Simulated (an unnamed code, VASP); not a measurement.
**One calculation of Ga, two programs**

```
CELL_PARAMETERS angstrom
2.22875 -3.73715 0.00000
2.22875 3.73715 0.00000
0.00000 0.00000 4.41386
ATOMIC_POSITIONS crystal
Ga 0.65608 0.34392 0.41452
Ga 0.84392 0.15608 0.91452
Ga 0.34392 0.65608 0.58548
Ga 0.15608 0.84392 0.08548
```

Alike in both runs: functional LDA; k mesh 10 × 10 × 8; occupations gaussian, width 0.1 eV; no spin polarisation.

The unnamed code relaxed the structure, and its values are those at the end. VASP's run is a single point on that final structure, the one shown.

```csv
,VASP,unnamed code
version,VASP 6.6.1,unnamed code
potentials or method,"VASP PAW LDA potentials, release 64 (Ga_d), cutoff 520 eV","scalar-relativistic, plane waves, PAW"
valence electrons in the cell,52,52
```

VASP gave:

* gap on the k mesh at the Fermi level (eV): none
* pressure (GPa): 0.2

**Question.** What did the unnamed code give for the same quantities?

**Answer.** gap on the k mesh at the Fermi level (eV): none; pressure (GPa): 0.0.

LDA's correlation is that of Perdew and Zunger in VASP and of Perdew and Wang (1992) in the unnamed code. A gap of «none» marks a metal or a gap that the smearing closes.

How long it took:

|  | unnamed code | VASP |
| --- | --- | --- |
| wall time | 22 s | not given |
| run on | 8 threads | 1 core |
| processor | Intel Xeon Platinum 8375C (Ice Lake) | AMD EPYC 7R13 |
| launch command | `dft run input.yaml --threads 8 --pin off --max-ram 22528MiB --backend cpu --events-out ev --progress --plain --runs-dir out` | `mpirun -np 1 vasp_std > vasp.out` |

Each time is that of a single run on a host shared with other jobs, which can slow it. The unnamed code's time covers its whole relaxation, of 8 steps. The unnamed code was a development build. These times show the scale of the cost.
